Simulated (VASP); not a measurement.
# B23N24 (a cell with a defect) in VASP: notebook, part 2 of 3

VASP 6.6.1.

### 3 Single point, PBE, collinear spin

The input, INCAR:

```
PREC = Accurate
ENCUT = 520
EDIFF = 1E-6
ISMEAR = 0
SIGMA = 0.05
LREAL = Auto
LASPH = T
NELM = 150
ALGO = Normal
ISIF = 2
LWAVE = F
LCHARG = F
ISPIN = 2
MAGMOM = 0 0.2 0.2 0 0.2 0 0 0 0.2 0.2 0.2 0 0 0 0 0 0 0 0 0 0 0 0 0 0 0 0 0 0 0 0 0 0 0 0 0.41 0.05 0.41 0 0 0 0 0 0 0 0 0.41
LORBIT = 11
GGA = PE
NBANDS = 128
LUSENCCL = F
```

The input, KPOINTS:

```
Automatic mesh
0
Gamma
  2 2 2
```

The input, POSCAR:

```
B23N24
1.0
    3.7473600000     -2.1635390000     -6.6357000000
    3.7473600000     -2.1635390000      6.6357000000
   -7.4947200000     -4.3270790000      0.0000000000
B N
23 24
Direct
    0.2096888055      0.4599223717      0.8334417573
    0.3788601068      0.6291068955      0.6686533199
    0.8753325074      0.1255036959      0.6665365362
    0.0438500455      0.2940684139      0.5001085411
    0.5457312992      0.7958737341      0.5018078018
    0.7105149029      0.9606984036      0.3326199503
    0.2113706764      0.4615446782      0.3342883617
    0.3771754095      0.6274095964      0.1667974500
    0.8774315307      0.1275521370      0.1651184230
    0.0422619073      0.2924122280      0.0003548746
    0.5436302127      0.7938692649     -0.0017400005
    0.6238902073      0.3727956732      0.8335653499
    0.1225804434      0.8741072156      0.8335639166
    0.2908573616      0.0396702710      0.6670849129
    0.7894515798      0.5410779279      0.6670868378
    0.9566762351      0.7071564726      0.5003441619
    0.4569235016      0.2069078839      0.5003446183
    0.6234599323      0.3737024007      0.3335668989
    0.1234774103      0.8736824171      0.3335630198
    0.2899056639      0.0403679869      0.1667841080
    0.7901489163      0.5401241988      0.1667837615
    0.9559286342      0.7075594697      0.0000443367
    0.4573378321      0.2061514521      0.0000453552
    0.4567409623      0.2067962145      0.8335650481
    0.9565578943      0.7069780497      0.8335650426
    0.1233067284      0.8736153488      0.6669062827
    0.6234025894      0.3735192586      0.6669077331
    0.7898399727      0.5405740044      0.5002414683
    0.2903424371      0.0400717704      0.5002410810
    0.4567713162      0.2070049624      0.3335660487
    0.9567837790      0.7069906581      0.3335640625
    0.1231807947      0.8738818562      0.1668889880
    0.6236617698      0.3734030017      0.1668898649
    0.7900551379      0.5401806190      0.0002216245
    0.2899744841      0.0402645516      0.0002215185
    0.8837037258      0.1338955776      0.8334382326
    0.3756191144      0.6258969321      0.8334439126
    0.5374720600      0.7876142484      0.6603765220
    0.0434921218      0.2937101979      0.6664643201
    0.2105657260      0.4608012398      0.5004741351
    0.7105444654      0.9606606506      0.4985681542
    0.8774774979      0.1276704769      0.3333899740
    0.3775216242      0.6277340043      0.3335016433
    0.5435201435      0.7937757193      0.1664549962
    0.0454566618      0.2955527671      0.1683409486
    0.2104738367      0.4606853391      0.0004128837
    0.7105498111      0.9606476554      0.0065958308
```

Potentials or basis: VASP PAW PBE potentials, release 64 (B, N).

Started as:

```console
cat potpaw_PBE.64/B/POTCAR potpaw_PBE.64/N/POTCAR > POTCAR
mpirun -np 1 vasp_std > vasp.out
```

Run time: 7.3 min. Hardware: 1 × NVIDIA H100 80GB with 1 thread of AMD EPYC 7R13 (Zen 3), shared host; peak memory 1.8 GiB.

The run converged. Its results:

| Quantity | Value |
| --- | --- |
| Free energy | -405.1695 eV |
| Pressure | 5.4 GPa |
| Largest force | 0.014 eV/Å |
| Band gap on the k mesh | zero (filled and empty bands overlap) |
| Net moment | 3.00 μB per cell |
| Site moments | B -0.01, +0.01, -0.00 (each value once); N +0.01, +0.00, +0.56, +0.07, +0.06 (each value once) μB |
| Valence electrons inside the program's atomic spheres | B 2.19, 2.21, 2.20, 2.18 (each value once); N 4.03, 3.82, 4.01 (each value once) |

Forces in eV/Å, atoms in the order of the input:
```
B   -0.002  0.004  0.001
B    0.000 -0.008 -0.002
B   -0.009 -0.004  0.000
B    0.003  0.003  0.000
B    0.011 -0.008  0.001
B   -0.005 -0.001  0.000
B   -0.004  0.006  0.001
B    0.000  0.000 -0.001
B    0.005  0.004  0.001
B   -0.005  0.012  0.001
B    0.006  0.002 -0.001
B    0.001  0.000  0.000
B    0.000  0.000  0.000
B    0.003  0.001  0.002
B    0.003  0.001  0.000
B   -0.001  0.003  0.003
B    0.000  0.003 -0.005
B    0.000  0.000 -0.001
B   -0.001  0.000  0.001
B    0.000 -0.003  0.003
B    0.000 -0.003 -0.004
B   -0.003 -0.001  0.000
B   -0.003 -0.002  0.001
N   -0.002  0.001  0.000
N   -0.001  0.000 -0.002
N   -0.001 -0.002 -0.001
N   -0.001 -0.002  0.001
N   -0.001 -0.001  0.000
N    0.000  0.000  0.000
N    0.000  0.000  0.000
N    0.000  0.000  0.001
N    0.000  0.001  0.000
N    0.000  0.001  0.000
N    0.002  0.001  0.001
N    0.001  0.002 -0.001
N   -0.003 -0.003 -0.001
N   -0.005  0.001  0.000
N   -0.003  0.002  0.001
N    0.004 -0.003  0.000
N   -0.001  0.005 -0.001
N    0.004  0.007  0.001
N   -0.002 -0.008 -0.001
N    0.002 -0.001 -0.001
N    0.001  0.003 -0.001
N    0.000 -0.005  0.001
N    0.001 -0.006  0.000
N    0.005 -0.002  0.001
```

Stress tensor (GPa, compression positive):
```
6.79 0.03 0.00
0.03 6.81 0.00
0.00 0.00 2.71
```

Levels at points of the mesh, in eV from the Fermi level:
Spin up:
```tsv
k point	band 92	band 93	band 94	band 95	band 96	band 97	band 98	band 99	band 100	band 101
(0.00, 0.00, 0.00)	-0.41	-0.29	-0.29	-0.25	-0.20	4.12	4.53	4.59	4.61	4.62
(0.50, 0.00, 0.00)	-0.70	-0.54	-0.46	-0.44	-0.43	4.38	4.60	5.02	5.22	5.41
(0.00, 0.50, 0.50)	-0.70	-0.54	-0.46	-0.44	-0.43	4.38	4.60	5.02	5.22	5.41
(0.00, 0.50, 0.00)	-0.70	-0.54	-0.46	-0.44	-0.43	4.38	4.60	5.02	5.22	5.41
(0.50, 0.00, 0.50)	-0.70	-0.54	-0.46	-0.44	-0.43	4.38	4.60	5.02	5.22	5.41
(0.50, 0.50, 0.00)	-0.33	-0.29	-0.29	-0.17	-0.16	4.17	4.18	4.47	4.50	4.51
(0.00, 0.00, 0.50)	-0.62	-0.46	-0.44	-0.43	-0.33	4.26	4.55	5.30	5.41	5.44
(0.50, 0.50, 0.50)	-0.73	-0.69	-0.54	-0.46	-0.43	4.54	4.63	4.69	5.01	5.51
```
Spin down:
| k point | band 90 | band 91 | band 92 | band 93 | band 94 | band 95 | band 96 | band 97 |
| --- | --- | --- | --- | --- | --- | --- | --- | --- |
| (0.00, 0.00, 0.00) | -0.47 | -0.24 | -0.16 | 0.05 | 0.08 | 1.37 | 1.37 | 4.12 |
| (0.50, 0.00, 0.00) | -0.83 | -0.66 | -0.38 | -0.36 | 0.01 | 1.30 | 1.32 | 4.36 |
| (0.00, 0.50, 0.50) | -0.83 | -0.66 | -0.38 | -0.36 | 0.01 | 1.30 | 1.32 | 4.36 |
| (0.00, 0.50, 0.00) | -0.83 | -0.66 | -0.38 | -0.36 | 0.01 | 1.30 | 1.32 | 4.36 |
| (0.50, 0.00, 0.50) | -0.83 | -0.66 | -0.38 | -0.36 | 0.01 | 1.30 | 1.32 | 4.36 |
| (0.50, 0.50, 0.00) | -0.43 | -0.16 | -0.13 | 0.14 | 0.15 | 1.37 | 1.37 | 4.16 |
| (0.00, 0.00, 0.50) | -0.82 | -0.51 | -0.28 | -0.27 | 0.05 | 1.30 | 1.32 | 4.24 |
| (0.50, 0.50, 0.50) | -0.73 | -0.65 | -0.60 | -0.50 | 0.01 | 1.30 | 1.32 | 4.53 |

Caveat: the k points lie up to 0.48 Å⁻¹ apart.

### 4 Single point, PBE, collinear spin

The input, INCAR:

```
SYSTEM = B23N24
PREC     = Accurate       ! precision mode
ENCUT    = 520            ! plane-wave cutoff, eV
EDIFF    = 1E-6           ! SCF threshold, eV
ISMEAR   = 0              ! smearing method
SIGMA    = 0.05           ! smearing width, eV
LREAL    = Auto         
LASPH    = .True.         ! aspherical terms in the spheres
NELM     = 150            ! most SCF steps
ALGO     = Normal         ! electronic algorithm
ISIF     = 2              ! what is computed and relaxed
LWAVE    = .False.        ! write WAVECAR
LCHARG   = .True.         ! write CHGCAR
ISPIN    = 2              ! spin polarisation
MAGMOM   = 0 0 0 0 0 0 0 0 0 0 0 0 0 0 0 0 0 0 0 0 0 0 0 0.01 0.01 0 0 0 0 0 0 0 0 0 0 0.41 0.05 0.41 0.05 0.05 0.05 0.05 0.05 0.05 0.05 0.05 0.41 ! initial moments
LORBIT   = 11             ! projections on sites
GGA      = PE             ! functional
LELF     = .True.         ! ELF
LVHAR    = .True.       
NBANDS   = 128            ! bands
LUSENCCL = .False.
```

The input, KPOINTS:

```
Automatic mesh
0
Gamma
  2 2 2
  0 0 0
```

POSCAR is that of step 3.

Potentials or basis: VASP PAW PBE potentials, release 64 (B, N).

Started as:

```console
cat potpaw_PBE.64/B/POTCAR potpaw_PBE.64/N/POTCAR > POTCAR
mpirun -np 1 vasp_std > vasp.out
```

OUTCAR:

```text
SYSTEM = B23N24
   PREC = Accurate
   ENCUT = 520
   EDIFF = 1E-6
   ISMEAR = 0
   LREAL = Auto
   LASPH = .True.
   NELM = 150
   ISIF = 2
   ISPIN = 2
   LORBIT = 11
   GGA = PE

 ion  position               nearest neighbor table
   1  0.210  0.460  0.833-  37 1.44  46 1.44  39 1.44
   2  0.379  0.629  0.669-  38 1.41  37 1.44  40 1.46
   3  0.875  0.126  0.667-  36 1.41  41 1.44  39 1.46
   4  0.044  0.294  0.500-  39 1.44  40 1.44  42 1.44
   5  0.546  0.796  0.502-  38 1.41  41 1.44  43 1.46
   6  0.711  0.961  0.333-  41 1.44  44 1.44  42 1.44
[... 27 lines left out ...]
  34  0.790  0.540  0.000-  21 1.44  12 1.44  22 1.44
  35  0.290  0.040  0.000-  20 1.44  23 1.44  13 1.44
  36  0.884  0.134  0.833-   3 1.41  10 1.41
  37  0.376  0.626  0.833-   1 1.44  11 1.44   2 1.44
  38  0.537  0.788  0.660-   5 1.41   2 1.41
  39  0.043  0.294  0.666-   4 1.44   1 1.44   3 1.46
  40  0.211  0.461  0.500-   4 1.44   7 1.44   2 1.46
  41  0.711  0.961  0.499-   6 1.44   3 1.44   5 1.44
  42  0.877  0.128  0.333-   4 1.44   6 1.44   9 1.46
  43  0.378  0.628  0.334-   8 1.44   7 1.44   5 1.46
  44  0.544  0.794  0.166-   8 1.44   6 1.44  11 1.46
  45  0.045  0.296  0.168-   7 1.44  10 1.44   9 1.44
  46  0.210  0.461  0.000-   8 1.44   1 1.44  10 1.46
  47  0.711  0.961  0.007-  11 1.41   9 1.41

  LATTYP: Found a face centered orthorhombic cell.
 ALAT       =     8.6541569143
 B/A-ratio  =     1.5335289308
 C/A-ratio  =     1.7320508857

  Lattice vectors:

 A1 = (  -3.7473600000,  -6.4906180000,   6.6357000000)
 A2 = (   0.0000000000,  -8.6541570000,   0.0000000000)
 A3 = (   3.7473600000,  -2.1635390000,   6.6357000000)

Analysis of symmetry for initial positions (statically):
=====================================================================
 Subroutine PRICEL returns:
 Original cell was already a primitive cell.

 Routine SETGRP: Setting up the symmetry group for a
 face centered orthorhombic supercell.

 Subroutine GETGRP returns: Found  1 space group operations
 (whereof  1 operations were pure point group operations)
 out of a pool of  8 trial point group operations.

The static configuration has the point symmetry C_1 .

Analysis of symmetry for dynamics (positions and initial velocities):
=====================================================================
 Subroutine PRICEL returns:
 Original cell was already a primitive cell.

 Routine SETGRP: Setting up the symmetry group for a
 face centered orthorhombic supercell.

 Subroutine GETGRP returns: Found  1 space group operations
 (whereof  1 operations were pure point group operations)
 out of a pool of  8 trial point group operations.

The dynamic configuration has the point symmetry C_1 .

Analysis of structural, dynamic, and magnetic symmetry:
=====================================================================
 Subroutine PRICEL returns:
 Original cell was already a primitive cell.

 Routine SETGRP: Setting up the symmetry group for a
 face centered orthorhombic supercell.

 Subroutine GETGRP returns: Found  1 space group operations
 (whereof  1 operations were pure point group operations)
 out of a pool of  8 trial point group operations.

The overall configuration has the point symmetry C_1 .

 Subroutine INISYM returns: Found  1 space group operations
 (whereof  1 operations are pure point group operations),
[... 181 lines left out ...]
   NUPDOWN=      -1.0000    fix difference up-down
   EMIN   =  10.00;   EMAX   =-10.00  energy-range for DOS
   EFERMI =   0.00;   METHOD = LEGACY
   ISMEAR =     0;   SIGMA  =   0.05  broadening in eV -4-tet -1-fermi 0-gaus
   EFERMI_NEDOS =   21; number of points for ismear=-14 and -15
   IALGO  =     38    algorithm
   IMIX   =      4    mixing-type and parameters
     AMIX     =   0.40;   BMIX     =  1.00
     AMIX_MAG =   1.60;   BMIX_MAG =  1.00
  volume/ion in A,a.u.               =       9.16        61.80
  Fermi-wavevector in a.u.,A,eV,Ry     =   1.244342  2.351466 21.067087  1.548387
  Thomas-Fermi vector in A             =   2.378613
   LORBIT       =     11    0 simple, 1 ext, 2 COOP (PROOUT), +10 PAW based schemes
   GGA     = PE    functional components
   LHFCALC =     F    Hartree Fock is set to
   AEXX    =    0.0000 exact exchange contribution
   IVDW    =     0    specifies the selected vdW correction
   LEPSILON=     F    determine dielectric tensor
   LRPA    =     F    only Hartree local field effects (RPA)
 spin polarized calculation
 Gauss-broadening in eV      SIGMA  =   0.05
  energy-cutoff  :      520.00
  volume of cell :      430.39
 maximum number of plane-waves:     11612
 NGX is ok and might be reduce to    60

 number of electron     188.9999990 magnetization       2.9999912

 Free energy of the ion-electron system (eV)
  ---------------------------------------------------
  ext. energy  EPLUGINS =         0.00000000
  ---------------------------------------------------
  free energy    TOTEN  =      -405.16945602 eV

  energy without entropy =     -405.15970610  energy(sigma->0) =     -405.16458106

 E-fermi :   2.2786     XC(G=0):  -9.9992

 val. band max:        2.1501533395   @ k =   0.5000   0.5000   0.0000
 cond. band min:       2.2868889195   @ k =   0.5000   0.5000   0.5000
 fundamental gap:      0.1367355800
 Fermi energy:         2.2785782162

 spin component 1

 k-point     1 :       0.0000    0.0000    0.0000
  band No.  band energies     occupation
      1     -15.7728      1.00000
      2     -15.4742      1.00000
      3     -14.3504      1.00000
      4     -14.3200      1.00000
      5     -14.3114      1.00000
      6     -14.1811      1.00000
[... 861 lines left out ...]
    105       8.0440      0.00000
    106       8.0676      0.00000
 Fermi energy:         2.2785782162

 spin component 2

 k-point     1 :       0.0000    0.0000    0.0000
  band No.  band energies     occupation
      1     -15.6962      1.00000
      2     -15.4095      1.00000
      3     -14.2537      1.00000
      4     -14.2331      1.00000
      5     -14.2105      1.00000
      6     -14.0701      1.00000
[... 861 lines left out ...]
    105       8.0527      0.00000
    106       8.1064      0.00000
 [bands above 106 left out]

------------------------ aborting loop because EDIFF is reached ----------------------------------------

  FORCE on cell =-STRESS in cart. coord.  units (eV):
  Direction    XX          YY          ZZ          XY          YZ          ZX
  --------------------------------------------------------------------------------------
  -------------------------------------------------------------------------------------
  Total       18.2283985     18.3076933      7.2789314      0.0775350      0.0006563     -0.0001805
  in kB       67.8566120     68.1517930     27.0963805      0.2886299      0.0024431     -0.0006718
  external PRESSURE =      54.3682618 kB  Pullay stress =       0.0000000 kB

 VOLUME and BASIS-vectors are now :
 -----------------------------------------------------------------------------
  energy-cutoff  :      520.00
  volume of cell :      430.39
      direct lattice vectors                 reciprocal lattice vectors
     3.747360000 -2.163539000 -6.635700000     0.066713641 -0.115551405 -0.075350001
     3.747360000 -2.163539000  6.635700000     0.066713641 -0.115551405  0.075350001
    -7.494720000 -4.327079000  0.000000000    -0.066713625 -0.115551405  0.000000000

 POSITION                                       TOTAL-FORCE (eV/Angst)
 -----------------------------------------------------------------------------------
     -3.73714     -5.05510      1.66047        -0.002415      0.003802      0.001249
     -1.23415     -5.07409      1.66056         0.000169     -0.008405     -0.001802
     -1.24501     -5.04950     -4.97564        -0.008784     -0.004317     -0.000318
     -2.48187     -2.89511      1.66037         0.003119      0.002796      0.000021
      1.26657     -5.07398      1.65987         0.011131     -0.007883      0.000984
      3.76974     -5.05501      1.66014        -0.004804     -0.001314      0.000433
[... 39 lines left out ...]
      2.51198     -1.45387      1.66033         0.001108     -0.005799     -0.000336
      6.21314     -3.64424      1.65957         0.004540     -0.002127      0.001448
 -----------------------------------------------------------------------------------
    total drift:                               -0.003360      0.000991     -0.000146

  FREE ENERGIE OF THE ION-ELECTRON SYSTEM (eV)
  ---------------------------------------------------
  free  energy   TOTEN  =      -405.1694560247 eV

  energy  without entropy=     -405.1597060953  energy(sigma->0) =     -405.16458106

 total charge

# of ion       s       p       d       tot
------------------------------------------
    1        0.750   1.445   0.000   2.195
    2        0.752   1.456   0.000   2.208
    3        0.752   1.456   0.000   2.208
    4        0.749   1.439   0.000   2.188
    5        0.752   1.456   0.000   2.208
    6        0.750   1.446   0.000   2.196
[... 39 lines left out ...]
   46        1.230   2.784   0.000   4.014
   47        1.254   2.570   0.000   3.824
--------------------------------------------------
tot         46.793  99.610   0.000 146.403

 magnetization (x)

# of ion       s       p       d       tot
------------------------------------------
    1       -0.002  -0.008   0.000  -0.009
    2       -0.001  -0.005   0.000  -0.006
    3       -0.001  -0.005   0.000  -0.006
    4        0.002   0.005   0.000   0.007
    5       -0.001  -0.005   0.000  -0.006
    6       -0.002  -0.007   0.000  -0.009
[... 39 lines left out ...]
   46        0.005   0.059   0.000   0.064
   47        0.044   0.518   0.000   0.562
--------------------------------------------------
tot          0.162   2.088   0.000   2.251
```

Wall time 8.2 min (1 × NVIDIA H100 80GB with 1 thread of AMD EPYC 7R13 (Zen 3), shared host); peak memory 1.8 GiB.

Results:

```
Free energy                                           : -405.1695 eV
Pressure                                              : 5.4 GPa
Largest force                                         : 0.014 eV/Å
Band gap on the k mesh                                : zero (filled and empty bands overlap)
Net moment                                            : 3.00 μB per cell
Site moments                                          : B -0.01, +0.01, -0.00 (each value once); N +0.01, +0.00, +0.56, +0.07, +0.06 (each value once) μB
Valence electrons inside the program's atomic spheres : B 2.19, 2.21, 2.20, 2.18 (each value once); N 4.03, 3.82, 4.01 (each value once)
```

Forces in eV/Å, atoms in the order of the input:
```
B   -0.002  0.004  0.001
B    0.000 -0.008 -0.002
B   -0.009 -0.004  0.000
B    0.003  0.003  0.000
B    0.011 -0.008  0.001
B   -0.005 -0.001  0.000
B   -0.004  0.006  0.001
B    0.000  0.000 -0.001
B    0.005  0.004  0.001
B   -0.005  0.012  0.001
B    0.006  0.002 -0.001
B    0.001  0.000  0.000
B    0.000  0.000  0.000
B    0.003  0.001  0.002
B    0.003  0.001  0.000
B   -0.001  0.003  0.003
B    0.000  0.003 -0.005
B    0.000  0.000 -0.001
B   -0.001  0.000  0.001
B    0.000 -0.003  0.003
B    0.000 -0.003 -0.004
B   -0.003 -0.001  0.000
B   -0.003 -0.002  0.001
N   -0.002  0.001  0.000
N   -0.001  0.000 -0.002
N   -0.001 -0.002 -0.001
N   -0.001 -0.002  0.001
N   -0.001 -0.001  0.000
N    0.000  0.000  0.000
N    0.000  0.000  0.000
N    0.000  0.000  0.001
N    0.000  0.001  0.000
N    0.000  0.001  0.000
N    0.002  0.001  0.001
N    0.001  0.002 -0.001
N   -0.002 -0.003 -0.001
N   -0.005  0.001  0.000
N   -0.003  0.002  0.001
N    0.004 -0.003  0.000
N   -0.001  0.004 -0.001
N    0.004  0.007  0.001
N   -0.002 -0.008 -0.001
N    0.002 -0.001 -0.001
N    0.001  0.003 -0.001
N    0.000 -0.005  0.001
N    0.001 -0.006  0.000
N    0.005 -0.002  0.001
```

Caveat: the k points lie up to 0.48 Å⁻¹ apart.

(Part 2 of 3 ends here.)

The gap in the log of VASP goes by the Fermi energy; the results here count the filled bands.